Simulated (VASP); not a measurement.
# Pb2Se (Fm-3m) in VASP: single point with PBE

Aim: the single point of Pb2Se with PBE.

All numbers are computed with VASP 6.6.1; they aren't measurements. Logs are shortened: lines on timing, memory, paths and dates and some standing lists are left out, and cuts for length are marked.

## (1) The cell of the first run

It takes space group Fm-3m (No. 225, cubic). Conventional cell: a = 7.351 Å, b = 7.351 Å, c = 7.351 Å, α = 90.00°, β = 90.00°, γ = 90.00°. Se (site symmetry m-3m) has 8 Pb at 3.18 Å within 4.2 Å. Within 4.2 Å of Pb (site symmetry -43m) lie 4 Se at 3.18 Å and 6 Pb at 3.68 Å.

## (2) Single point, PBE

POSCAR reads:

```
Pb2Se
1.0
    0.0000000000      3.6752750000      3.6752750000
    3.6752750000      0.0000000000      3.6752750000
    3.6752750000      3.6752750000      0.0000000000
Se Pb
1 2
Direct
    0.0000000000      0.0000000000      0.0000000000
    0.2500000000      0.2500000000      0.2500000000
    0.7500000000      0.7500000000      0.7500000000
```

INCAR.step1 reads:

```
SYSTEM = Pb2Se
PREC = Accurate
ENCUT = 400
EDIFF = 1E-6
ISMEAR = -1
SIGMA = 0.0296
LREAL = .False.
LASPH = .True.
NELM = 120
ALGO = Normal
ISIF = 2
LWAVE = .False.
LCHARG = .True.
GGA = PE
NBANDS = 24
GGA_COMPAT = .False.
NEDOS = 2001
LORBIT = 11
```

KPOINTS.step1 reads:

```
Automatic mesh
0
Gamma
  8 8 8
  0 0 0
```

INCAR.step2 reads:

```
SYSTEM = Pb2Se
PREC = Accurate
ENCUT = 400
EDIFF = 1E-6
ISMEAR = -5
SIGMA = 0.0296
LREAL = .False.
LASPH = .True.
NELM = 120
ALGO = Normal
ISIF = 2
LWAVE = .False.
LCHARG = .False.
GGA = PE
LORBIT = 10
NBANDS = 24
NEDOS = 1001
ICHARG = 11
GGA_COMPAT = .False.
```

KPOINTS.step2 reads:

```
Automatic mesh
0
Gamma
  12 12 12
  0 0 0
```

Potentials or basis: VASP PAW PBE potentials, release 64 (Se, Pb_d).

Command:

```
$ cat potpaw_PBE.64/Se/POTCAR potpaw_PBE.64/Pb_d/POTCAR > POTCAR
$ cp INCAR.step1 INCAR
$ cp KPOINTS.step1 KPOINTS
$ mpirun -np 1 vasp_std > vasp.out
$ cp INCAR.step2 INCAR
$ cp KPOINTS.step2 KPOINTS
$ mpirun -np 1 vasp_std > vasp.out
```

OUTCAR:

```text
SYSTEM = Pb2Se
   PREC = Accurate
   ENCUT = 400
   EDIFF = 1E-6
   ISMEAR = -5
   LREAL = .False.
   LASPH = .True.
   NELM = 120
   ISIF = 2
   GGA = PE
   LORBIT = 10
   ICHARG = 11

 ion  position               nearest neighbor table
   1  0.000  0.000  0.000-   2 3.18   3 3.18   3 3.18   3 3.18   3 3.18   2 3.18   2 3.18   2 3.18

   2  0.250  0.250  0.250-   1 3.18   1 3.18   1 3.18   1 3.18   3 3.68   3 3.68   3 3.68   3 3.68
                             3 3.68   3 3.68
   3  0.750  0.750  0.750-   1 3.18   1 3.18   1 3.18   1 3.18   2 3.68   2 3.68   2 3.68   2 3.68
                             2 3.68   2 3.68

  LATTYP: Found a face centered cubic cell.
 ALAT       =     7.3505500000

  Lattice vectors:

 A1 = (   0.0000000000,   3.6752750000,   3.6752750000)
 A2 = (   3.6752750000,   0.0000000000,   3.6752750000)
 A3 = (   3.6752750000,   3.6752750000,   0.0000000000)

Analysis of symmetry for initial positions (statically):
=====================================================================
 Subroutine PRICEL returns:
 Original cell was already a primitive cell.

 Routine SETGRP: Setting up the symmetry group for a
 face centered cubic supercell.

 Subroutine GETGRP returns: Found 48 space group operations
 (whereof 48 operations were pure point group operations)
 out of a pool of 48 trial point group operations.

The static configuration has the point symmetry O_h .

Analysis of symmetry for dynamics (positions and initial velocities):
=====================================================================
 Subroutine PRICEL returns:
 Original cell was already a primitive cell.

 Routine SETGRP: Setting up the symmetry group for a
 face centered cubic supercell.

 Subroutine GETGRP returns: Found 48 space group operations
 (whereof 48 operations were pure point group operations)
 out of a pool of 48 trial point group operations.

The dynamic configuration has the point symmetry O_h .

 Subroutine INISYM returns: Found 48 space group operations
 (whereof 48 operations are pure point group operations),
 and found     1 'primitive' translations

----------------------------------------------------------------------------------------

                                     Primitive cell

  volume of cell :      99.2886

  direct lattice vectors                    reciprocal lattice vectors
     0.000000000  3.675275000  3.675275000    -0.136044242  0.136044242  0.136044242
     3.675275000  0.000000000  3.675275000     0.136044242 -0.136044242  0.136044242
     3.675275000  3.675275000  0.000000000     0.136044242  0.136044242 -0.136044242

  length of vectors
     5.197623750  5.197623750  5.197623750     0.235635539  0.235635539  0.235635539

  position of ions in fractional coordinates (direct lattice)
     0.000000000  0.000000000  0.000000000
     0.250000000  0.250000000  0.250000000
     0.750000000  0.750000000  0.750000000

  ion indices of the primitive-cell ions
   primitive index   ion index
                 1           1
                 2           2
                 3           3

----------------------------------------------------------------------------------------

 KPOINTS: Automatic mesh

Automatic generation of k-mesh.
 Grid dimensions read from file:
 generate k-points for:   12   12   12

 Generating k-lattice:

  Cartesian coordinates                     Fractional coordinates (reciprocal lattice)
    -0.011337020  0.011337020  0.011337020     0.083333333  0.000000000  0.000000000
     0.011337020 -0.011337020  0.011337020     0.000000000  0.083333333  0.000000000
     0.011337020  0.011337020 -0.011337020     0.000000000  0.000000000  0.083333333

  Length of vectors
     0.019636295  0.019636295  0.019636295

  Shift w.r.t. Gamma in fractional coordinates (k-lattice)
     0.000000000  0.000000000  0.000000000

 TETIRR: Found    247 inequivalent tetrahedra from    10368

 Subroutine IBZKPT returns following result:
 ===========================================

 Found     72 irreducible k-points:

 Following reciprocal coordinates:
            Coordinates               Weight
  0.000000  0.000000  0.000000      1.000000
  0.083333  0.000000  0.000000      8.000000
  0.166667  0.000000  0.000000      8.000000
  0.250000  0.000000  0.000000      8.000000
  0.333333  0.000000  0.000000      8.000000
  0.416667  0.000000  0.000000      8.000000
[... 16 lines left out ...]
  0.500000  0.166667  0.000000     24.000000
 -0.416667  0.166667  0.000000     24.000000
 [... further k-points ...]
   k-points           NKPTS =     72   k-points in BZ     NKDIM =     72   number of bands    NBANDS=     24
   number of dos      NEDOS =   1001   number of ions     NIONS =      3
   total plane-waves  NPLWV =  46656
   dimension x,y,z NGX =    36 NGY =   36 NGZ =   36
   dimension x,y,z NGXF=    72 NGYF=   72 NGZF=   72
   ions per type =               1   2
   NGX,Y,Z   is equivalent  to a cutoff of  11.51, 11.51, 11.51 a.u.
   NGXF,Y,Z  is equivalent  to a cutoff of  23.03, 23.03, 23.03 a.u.
 SYSTEM =  Pb2Se
   PREC   = accura    normal or accurate (medium, high low for compatibility)
   ISTART =      0    job   : 0-new  1-cont  2-samecut
   ICHARG =     11    charge: 1-file 2-atom 10-const
   ISPIN  =      1    spin polarized calculation?
   LNONCOLLINEAR =      F non collinear calculations
   LSORBIT =      F    spin-orbit coupling
   LASPH  =      T    aspherical Exc in radial PAW
   ENCUT  =  400.0 eV  29.40 Ry    5.42 a.u.   8.48  8.48  8.48*2*pi/ulx,y,z
   NELM   =    120;   NELMIN=  2; NELMDL=  0     # of ELM steps
   EDIFF  = 0.1E-05   stopping-criterion for ELM
   LREAL  =      F    real-space projection
   EDIFFG = 0.1E-04   stopping-criterion for IOM
   NSW    =      0    number of steps for IOM
   IBRION =     -1    ionic relax: 0-MD 1-quasi-New 2-CG
   NFREE  =      0    steps in history (QN), initial steepest desc. (CG)
   ISIF   =      2    stress and relaxation
   ISYM   =      2    0-nonsym 1-usesym 2-fastsym
   POTIM  = 0.5000    time-step for ionic-motion
   TEBEG  =    0.0;   TEEND  =   0.0 temperature during run
   PSTRESS=    0.0 pullay stress
   NELECT =      34.0000    total number of electrons
   NUPDOWN=      -1.0000    fix difference up-down
   EMIN   =  10.00;   EMAX   =-10.00  energy-range for DOS
   EFERMI =   0.00;   METHOD = LEGACY
   ISMEAR =    -5;   SIGMA  =   0.03  broadening in eV -4-tet -1-fermi 0-gaus
   EFERMI_NEDOS =   21; number of points for ismear=-14 and -15
   IALGO  =     38    algorithm
   IMIX   =      4    mixing-type and parameters
     AMIX     =   0.40;   BMIX     =  1.00
     AMIX_MAG =   1.60;   BMIX_MAG =  1.00
  volume/ion in A,a.u.               =      33.10       223.34
  Fermi-wavevector in a.u.,A,eV,Ry     =   1.145341  2.164380 17.848190  1.311805
  Thomas-Fermi vector in A             =   2.282029
   LORBIT       =     10    0 simple, 1 ext, 2 COOP (PROOUT), +10 PAW based schemes
   GGA     = PE    functional components
   LHFCALC =     F    Hartree Fock is set to
   AEXX    =    0.0000 exact exchange contribution
   IVDW    =     0    specifies the selected vdW correction
   LEPSILON=     F    determine dielectric tensor
   LRPA    =     F    only Hartree local field effects (RPA)
 non-spin polarized calculation
 Fermi weights with tetrahedron method with Bloechl corrections
  energy-cutoff  :      400.00
  volume of cell :       99.29
 maximum number of plane-waves:      1828
 NGX is ok and might be reduce to    36

 number of electron      33.9999990 magnetization

 Free energy of the ion-electron system (eV)
  ---------------------------------------------------
  ext. energy  EPLUGINS =         0.00000000
  ---------------------------------------------------
  free energy    TOTEN  =       -10.50106118 eV

  energy without entropy =      -10.50106118  energy(sigma->0) =      -10.50106118

 E-fermi :   5.2272     XC(G=0):  -9.1545

 val. band max:        5.2220894332   @ k =   0.4167   0.1667   0.0833
 cond. band min:       5.2164682282   @ k =  -0.3333   0.0833   0.0000
 fundamental gap:     -0.0056212050
 Fermi energy:         5.2272470926

 k-point     1 :       0.0000    0.0000    0.0000
  band No.  band energies     occupation
      1     -12.2188      2.00000
      2     -12.2188      2.00000
      3     -12.1516      2.00000
      4     -12.1516      2.00000
      5     -12.1516      2.00000
      6     -12.0363      2.00000
[... 16 lines left out ...]
     23      10.4056      0.00000
     24      10.6694      0.00000

 k-point     2 :       0.0833    0.0000    0.0000
  band No.  band energies     occupation
      1     -12.2147      2.00000
      2     -12.2147      2.00000
      3     -12.1514      2.00000
      4     -12.1493      2.00000
      5     -12.1493      2.00000
      6     -12.0382      2.00000
[... 16 lines left out ...]
     23      10.8258      0.00000
     24      10.9888      0.00000

 k-point     3 :       0.1667    0.0000    0.0000
  band No.  band energies     occupation
      1     -12.2025      2.00000
      2     -12.2025      2.00000
      3     -12.1504      2.00000
      4     -12.1428      2.00000
      5     -12.1428      2.00000
      6     -12.0440      2.00000
[... 16 lines left out ...]
     23      11.6488      0.00000
     24      11.7301      0.00000
[... 514 lines left out ...]
 k-point    23 :       0.5000    0.1667    0.0000
  band No.  band energies     occupation
      1     -12.1534      2.00000
      2     -12.1516      2.00000
      3     -12.1140      2.00000
      4     -12.0987      2.00000
      5     -12.0934      2.00000
      6     -12.0868      2.00000
[... 16 lines left out ...]
     23      11.5262      0.00000
     24      11.8352      0.00000

 k-point    24 :      -0.4167    0.1667    0.0000
  band No.  band energies     occupation
      1     -12.1457      2.00000
      2     -12.1406      2.00000
      3     -12.1238      2.00000
      4     -12.1042      2.00000
      5     -12.1010      2.00000
      6     -12.0802      2.00000
[... 16 lines left out ...]
     23      11.4135      0.00000
     24      12.2085      0.00000

 [... further k-points ...]
[... 5 lines left out ...]
  --------------------------------------------------------------------------------------
  -------------------------------------------------------------------------------------
  Total        0.1687261      0.1687261      0.1687261      0.0000000      0.0000000      0.0000000
  in kB        2.7226591      2.7226591      2.7226591      0.0000000      0.0000000      0.0000000
  external PRESSURE =       2.7226591 kB  Pullay stress =       0.0000000 kB

 VOLUME and BASIS-vectors are now :
 -----------------------------------------------------------------------------
  energy-cutoff  :      400.00
  volume of cell :       99.29
      direct lattice vectors                 reciprocal lattice vectors
     0.000000000  3.675275000  3.675275000    -0.136044242  0.136044242  0.136044242
     3.675275000  0.000000000  3.675275000     0.136044242 -0.136044242  0.136044242
     3.675275000  3.675275000  0.000000000     0.136044242  0.136044242 -0.136044242

 POSITION                                       TOTAL-FORCE (eV/Angst)
 -----------------------------------------------------------------------------------
      0.00000      0.00000      0.00000        -0.000000     -0.000000     -0.000000
      1.83764      1.83764      1.83764        -0.000000      0.000000     -0.000000
      5.51291      5.51291      5.51291         0.000000      0.000000      0.000000
 -----------------------------------------------------------------------------------
    total drift:                                0.000000      0.000000      0.000000

  FREE ENERGIE OF THE ION-ELECTRON SYSTEM (eV)
  ---------------------------------------------------
  free  energy   TOTEN  =       -10.5010611778 eV

  energy  without entropy=      -10.5010611778  energy(sigma->0) =      -10.50106118

 total charge

# of ion       s       p       d       tot
------------------------------------------
    1        1.515   2.194   0.031   3.739
    2        1.437   0.631   9.814  11.882
    3        1.437   0.631   9.814  11.882
--------------------------------------------------
tot          4.388   3.457  19.659  27.504
```

Wall time 2.7 min (1 thread of Intel Xeon 8481C, shared host); peak memory 0.26 GiB.

Results:

| Property | Result |
| --- | --- |
| Valence electrons inside the program's atomic spheres | Se 3.74; Pb 11.88 |

Levels at points of the mesh, in eV from the Fermi level:
```tsv
k point	band 15	band 16	band 17	band 18	band 19	band 20
(0.00, 0.00, 0.00)	-3.12	-3.12	-0.98	-0.98	-0.98	3.22
(0.50, 0.00, 0.00)	-3.68	-2.07	-0.11	-0.11	1.55	1.70
(0.50, 0.50, 0.00)	-4.55	-2.14	-1.01	1.98	1.98	3.44
```

Caveat: spin-orbit coupling is left out, which moves the levels of the heavy elements.
